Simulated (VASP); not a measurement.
# MnO (Fm-3m) in VASP: single point with PBE+U

Aim: the single point of MnO with PBE+U.

Program: VASP 6.6.1. These are calculated values, not measurements. Logs are shortened: lines on timing, memory, paths and dates and some standing lists are left out, and cuts for length are marked.

## Step 1: The cell of the first run

The structure is cubic, space group Fm-3m (No. 225). The conventional cell has a = 4.446 Å, b = 4.446 Å, c = 4.446 Å, α = 90.00°, β = 90.00°, γ = 90.00°. Mn (site symmetry m-3m) has 6 O at 2.22 Å within 2.9 Å. O (site symmetry m-3m) has 6 Mn at 2.22 Å within 2.9 Å.

## Step 2: Single point, PBE+U, collinear spin, ferromagnetic start

INCAR

```
  ALGO = Normal
  EDIFF = 1E-6
  ENCUT = 700
  GGA = PE
  GGA_COMPAT = F
  ISIF = 2
  ISMEAR = -1
  ISPIN = 2
  ISYM = 0
  LASPH = T
  LCHARG = F
  LDAU = T
  LDAUJ = 0 0
  LDAUL = 2 -1
  LDAUPRINT = 1
  LDAUTYPE = 2
  LDAUU = 6.8 0
  LMAXMIX = 4
  LORBIT = 11
  LREAL = F
  LWAVE = F
  MAGMOM = 4.5 4.5 0 0
  NBANDS = 33
  NELM = 200
  PREC = Accurate
  SIGMA = 0.05
```

KPOINTS

```
k-points
0
Gamma
  4 6 7
```

POSCAR

```
MnO
1.0
   -2.2232000000     -2.2232000000     -4.4464000000
    2.2232000000     -2.2232000000      0.0000000000
   -2.2232000000     -2.2232000000      0.0000000000
Mn O
2 2
Direct
    0.0000000000      0.0000000000      0.0000000000
    0.5000000000      0.5000000000      0.0000000000
    0.0000000000      0.5000000000      0.5000000000
    0.5000000000      0.0000000000      0.5000000000
```

Potentials or basis: VASP PAW PBE potentials, release 64 (Mn_sv, O).

Started as:

```console
$ cat potpaw_PBE.64/Mn_sv/POTCAR potpaw_PBE.64/O/POTCAR > POTCAR
$ mpirun -np 1 vasp_std > vasp.out
```

OUTCAR:

```text
EDIFF = 1E-6
   ENCUT = 700
   GGA = PE
   ISIF = 2
   ISMEAR = -1
   ISPIN = 2
   ISYM = 0
   LASPH = T
   LORBIT = 11
   LREAL = F
   NELM = 200
   PREC = Accurate

 ion  position               nearest neighbor table
   1  0.000  0.000  0.000-   3 2.22   3 2.22   4 2.22   3 2.22   3 2.22   4 2.22
   2  0.500  0.500  0.000-   4 2.22   3 2.22   4 2.22   4 2.22   4 2.22   3 2.22
   3  0.000  0.500  0.500-   1 2.22   1 2.22   2 2.22   1 2.22   1 2.22   2 2.22
   4  0.500  0.000  0.500-   2 2.22   1 2.22   2 2.22   2 2.22   2 2.22   1 2.22

IMPORTANT INFORMATION: All symmetrisations will be switched off!
NOSYMM: (Re-)initialisation of all symmetry stuff for point group C_1.

----------------------------------------------------------------------------------------

                                     Primitive cell

  volume of cell :      43.9537

  direct lattice vectors                    reciprocal lattice vectors
    -2.223200000 -2.223200000 -4.446400000     0.000000000  0.000000000 -0.224901044
     2.223200000 -2.223200000  0.000000000     0.224901044 -0.224901044  0.000000000
    -2.223200000 -2.223200000  0.000000000    -0.224901044 -0.224901044  0.224901044

  length of vectors
     5.445705596  3.144079592  3.144079592     0.224901044  0.318058106  0.389540034

  position of ions in fractional coordinates (direct lattice)
     0.000000000  0.000000000  0.000000000
     0.500000000  0.500000000  0.000000000
     0.000000000  0.500000000  0.500000000
     0.500000000  0.000000000  0.500000000

  ion indices of the primitive-cell ions
   primitive index   ion index
                 1           1
                 2           2
                 3           3
                 4           4

----------------------------------------------------------------------------------------

 KPOINTS: k-points

Automatic generation of k-mesh.
 Grid dimensions read from file:
 generate k-points for:    4    6    7

 Generating k-lattice:
[... 186 lines left out ...]
  o =  0.0412  v =  0.0000  0.0000  0.0000  0.0000  0.0000 -0.0001  0.0000 -0.9998  0.0000  0.0182      0.0000  0.0000  0.0000  0.0000  0.0000  0.0000  0.0000  0.0000  0.0000  0.0000
  o =  0.0412  v =  0.0000  0.0000  0.0000  0.0000  0.0000  0.0000  0.0000  0.0182 -0.0000  0.9998      0.0000  0.0000  0.0000  0.0000  0.0000  0.0000  0.0000  0.0000  0.0000  0.0000
  o =  0.9346  v =  0.9749 -0.1572 -0.0001 -0.1576  0.0000  0.0000  0.0000  0.0000  0.0000  0.0000      0.0000  0.0000  0.0000  0.0000  0.0000  0.0000  0.0000  0.0000  0.0000  0.0000
  o =  0.9346  v =  0.2226  0.6776  0.0000  0.7009  0.0000  0.0000  0.0000  0.0000  0.0000  0.0000      0.0000  0.0000  0.0000  0.0000  0.0000  0.0000  0.0000  0.0000  0.0000  0.0000
  o =  0.9346  v =  0.0034  0.7184  0.0000 -0.6956 -0.0000  0.0000  0.0000  0.0000  0.0000  0.0000      0.0000  0.0000  0.0000  0.0000  0.0000  0.0000  0.0000  0.0000  0.0000  0.0000
  o =  0.9662  v = -0.0000  0.0000 -1.0000  0.0000 -0.0028  0.0000  0.0000  0.0000  0.0000  0.0000      0.0000  0.0000  0.0000  0.0000  0.0000  0.0000  0.0000  0.0000  0.0000  0.0000
  o =  0.9662  v =  0.0000 -0.0000  0.0028  0.0000 -1.0000  0.0000  0.0000  0.0000  0.0000  0.0000      0.0000  0.0000  0.0000  0.0000  0.0000  0.0000  0.0000  0.0000  0.0000  0.0000

 number of electron      41.9999997 magnetization      10.0000092

 Free energy of the ion-electron system (eV)
  ---------------------------------------------------
  ext. energy  EPLUGINS =         0.00000000
  ---------------------------------------------------
  free energy    TOTEN  =       -29.41925716 eV

  energy without entropy =      -29.41925100  energy(sigma->0) =      -29.41925408

 E-fermi :   8.5695     XC(G=0): -11.8143

 val. band max:        8.1245775405   @ k =   0.5000   0.5000   0.0000
 cond. band min:       8.9098183367   @ k =   0.0000   0.0000   0.0000
 fundamental gap:      0.7852407962
 Fermi energy:         8.5694889132

 spin component 1

 k-point     1 :       0.0000    0.0000    0.0000
  band No.  band energies     occupation
      1     -72.3684      1.00000
      2     -72.3598      1.00000
      3     -41.1711      1.00000
      4     -41.1374      1.00000
      5     -41.1373      1.00000
      6     -41.1142      1.00000
[... 1721 lines left out ...]
     32      22.9694      0.00000
     33      22.9878      0.00000

 [... further k-points ...]

------------------------ aborting loop because EDIFF is reached ----------------------------------------

  FORCE on cell =-STRESS in cart. coord.  units (eV):
  Direction    XX          YY          ZZ          XY          YZ          ZX
  --------------------------------------------------------------------------------------
  -------------------------------------------------------------------------------------
  Total        2.0126845      2.0126762      2.0107802      0.0002658     -0.0002452     -0.0002568
  in kB       73.3652997     73.3649972     73.2958863      0.0096883     -0.0089392     -0.0093592
  external PRESSURE =      73.3420611 kB  Pullay stress =       0.0000000 kB

 VOLUME and BASIS-vectors are now :
 -----------------------------------------------------------------------------
  energy-cutoff  :      700.00
  volume of cell :       43.95
      direct lattice vectors                 reciprocal lattice vectors
    -2.223200000 -2.223200000 -4.446400000     0.000000000  0.000000000 -0.224901044
     2.223200000 -2.223200000  0.000000000     0.224901044 -0.224901044  0.000000000
    -2.223200000 -2.223200000  0.000000000    -0.224901044 -0.224901044  0.224901044

 POSITION                                       TOTAL-FORCE (eV/Angst)
 -----------------------------------------------------------------------------------
      0.00000      0.00000      0.00000        -0.000001     -0.000006      0.000002
      0.00000     -2.22320     -2.22320        -0.000003      0.000004     -0.000005
      0.00000     -2.22320      0.00000         0.000005      0.000001      0.000000
     -2.22320     -2.22320     -2.22320        -0.000001      0.000001      0.000002
 -----------------------------------------------------------------------------------
    total drift:                               -0.000008     -0.000001     -0.000008

  FREE ENERGIE OF THE ION-ELECTRON SYSTEM (eV)
  ---------------------------------------------------
  free  energy   TOTEN  =       -29.4192571594 eV

  energy  without entropy=      -29.4192510038  energy(sigma->0) =      -29.41925408

 total charge

# of ion       s       p       d       tot
------------------------------------------
    1        2.117   6.014   4.824  12.955
    2        2.117   6.014   4.824  12.955
    3        1.549   3.471   0.000   5.020
    4        1.549   3.471   0.000   5.020
--------------------------------------------------
tot          7.331  18.971   9.648  35.949

 magnetization (x)

# of ion       s       p       d       tot
------------------------------------------
    1        0.022   0.016   4.600   4.637
    2        0.022   0.016   4.600   4.637
    3        0.021   0.108   0.000   0.130
    4        0.021   0.108   0.000   0.130
--------------------------------------------------
tot          0.087   0.248   9.199   9.534
```

stdout:

```text
POSCAR found type information on POSCAR MnO
 POSCAR found :  2 types and       4 ions
 scaLAPACK will be used
 LDA part: xc-table for (Slater+PW92), standard interpolation
 -----------------------------------------------------------------------------
|                                                                             |
|           W    W    AA    RRRRR   N    N  II  N    N   GGGG   !!!           |
|           W    W   A  A   R    R  NN   N  II  NN   N  G    G  !!!           |
|           W    W  A    A  R    R  N N  N  II  N N  N  G       !!!           |
|           W WW W  AAAAAA  RRRRR   N  N N  II  N  N N  G  GGG   !            |
|           WW  WW  A    A  R   R   N   NN  II  N   NN  G    G                |
|           W    W  A    A  R    R  N    N  II  N    N   GGGG   !!!           |
|                                                                             |
|     Your reciprocal lattice and k-lattice belong to different lattice       |
|     classes:                                                                |
|                                                                             |
|        The reciprocal lattice is simple tetragonal,                         |
|        whereas your k-lattice is simple monoclinic.                         |
|                                                                             |
|     Results are often still useful ...                                      |
|                                                                             |
 -----------------------------------------------------------------------------

 POSCAR, INCAR and KPOINTS ok, starting setup
 FFT: planning ... GRIDC
 FFT: planning ... GRID_SOFT
 FFT: planning ... GRID
 WAVECAR not read
 entering main loop
```

Run time: 7.5 min. Hardware: 1 thread of Intel Xeon Platinum 8259CL at 2.50GHz (Skylake/Cascade Lake), shared host; peak memory 0.4 GiB.

Results:

```yaml
Free_energy: -29.4193 eV
Pressure: 7.3 GPa
Band_gap_on_the_k_mesh: 0.79 eV
Net_moment: 10.00 μB per cell
Site_moments: Mn +4.64; O +0.13 μB
Valence_electrons_inside_the_program's_atomic_spheres: Mn 12.96; O 5.02
```

Eigenvalues of the final occupation matrices:
```
    site  spin  trace               eigenvalues
site 1 d     1   4.74  0.93 0.93 0.93 0.97 0.97
site 1 d     2   0.11  0.01 0.01 0.01 0.04 0.04
site 2 d     1   4.74  0.93 0.93 0.93 0.97 0.97
site 2 d     2   0.11  0.01 0.01 0.01 0.04 0.04
```

Caveat: the cell stands under pressure; the run started ferromagnetic, and an antiferromagnetic order may lie lower in energy.
